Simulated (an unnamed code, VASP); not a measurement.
# TiC3 in VASP and in the unnamed code

```xyz
4
Lattice="0.0000 2.6126 2.6126 2.6126 0.0000 2.6126 2.6126 2.6126 0.0000" Properties=species:S:1:pos:R:3 pbc="T T T"
Ti    0.0000    0.0000    0.0000
C     2.6126    2.6126    2.6126
C     1.3063    1.3063    1.3063
C     3.9188    3.9188    3.9188
```

Change from the starting cell: species swapped into the Mn3Si type (Fm-3m, No. 225).

Alike in both runs: functional PBE; k mesh 6 × 6 × 6; occupations gaussian, width 0.2 eV; no spin polarisation.

The unnamed code relaxed the structure, and its values are those at the end. VASP's run is a single point on that final structure, the one shown.

```csv
,VASP,unnamed code
version,VASP 6.6.1,unnamed code
potentials or method,"VASP PAW PBE potentials, release 64 (Ti_sv, C)","scalar-relativistic, plane waves, PAW"
plane-wave cutoff (eV),600,420
valence electrons in the cell,24,24
```

```tsv
	VASP	unnamed code	unnamed code less VASP
gap on the k mesh at the Fermi level (eV)	none	none	-
pressure (GPa)	-0.6	-0.8	-0.13
```

A gap of «none» marks a metal or a gap that the smearing closes. The functional is the same, so the differences come from potentials, cutoffs and numerics.

How long it took:

|  | VASP | unnamed code |
| --- | --- | --- |
| wall time | not given | 1.8 s |
| run on | 1 core | 1 thread |
| processor | Intel Xeon 8259CL | AMD EPYC 9R45 (Zen 5) |
| launch command | `mpirun -np 1 vasp_std > vasp.out` | `dft run input.yaml --threads 1 --pin off --max-ram 2560MiB --backend cpu --events-out ev --progress --plain --runs-dir out` |

Each run was timed once on a host shared with other jobs, which can slow it. The unnamed code's time covers its whole relaxation, of 5 steps. The unnamed code was a development build. These times show the scale of the cost.
